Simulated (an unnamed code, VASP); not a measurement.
WSe2: VASP beside the unnamed code

```xyz
6
Lattice="3.4146 0.0000 0.0000 -1.7073 2.9571 0.0000 0.0000 0.0000 13.5316" Properties=species:S:1:pos:R:3 pbc="T T T"
W     1.7073    0.9857   10.1487
W     0.0000    1.9714    3.3829
Se    0.0000    1.9714   11.7767
Se    1.7073    0.9857    5.0109
Se    0.0000    1.9714    8.5208
Se    1.7073    0.9857    1.7549
```

Alike in both runs: task single point; functional r2SCAN; k mesh 12 × 12 × 2; occupations gaussian, width 0.02 eV; no spin polarisation.

```csv
,VASP,unnamed code
version,VASP 6.6.1,unnamed code
potentials or method,"VASP PAW PBE potentials, release 64 (W_sv, Se)","scalar-relativistic, plane waves, PAW"
plane-wave cutoff (eV),520,500
valence electrons in the cell,52,92
```

```csv
,VASP,unnamed code,unnamed code less VASP
gap on the k mesh at the Fermi level (eV),0.81,0.82,+0.006
least direct gap on the mesh (eV),1.26,1.26,+0.001
pressure (GPa),-3.8,-4.1,-0.25
"traceless stress, the component that is largest in VASP (GPa)",4.11,4.08,-0.023
rms of the force components (eV/Å),0.018,0.000,-0.0179
```

VASP's potentials were made for PBE, not for r2SCAN. Atom by atom the forces differ by 0.018 eV/Å (rms over components). VASP's potentials hold 52 valence electrons a cell and the unnamed code's 92, so a difference there can come from the potentials and not from the codes.

Spin-orbit coupling is off throughout.

Run times:

|  | VASP | unnamed code |
| --- | --- | --- |
| wall time | not given | 29 s |
| run on | 1 core | 1 thread |
| processor | Intel Xeon 8259CL | Intel Xeon 6975P-C (Granite Rapids) |
| launch command | `mpirun -np 1 vasp_std > vasp.out` | `dft run input.yaml --threads 1 --pin off --max-ram 2560MiB --backend cpu --events-out ev --progress --plain --runs-dir out` |

Each run was timed once on a host shared with other jobs, which can slow it. A time includes anything else that the run computed. The unnamed code was a development build. These times show the scale of the cost.
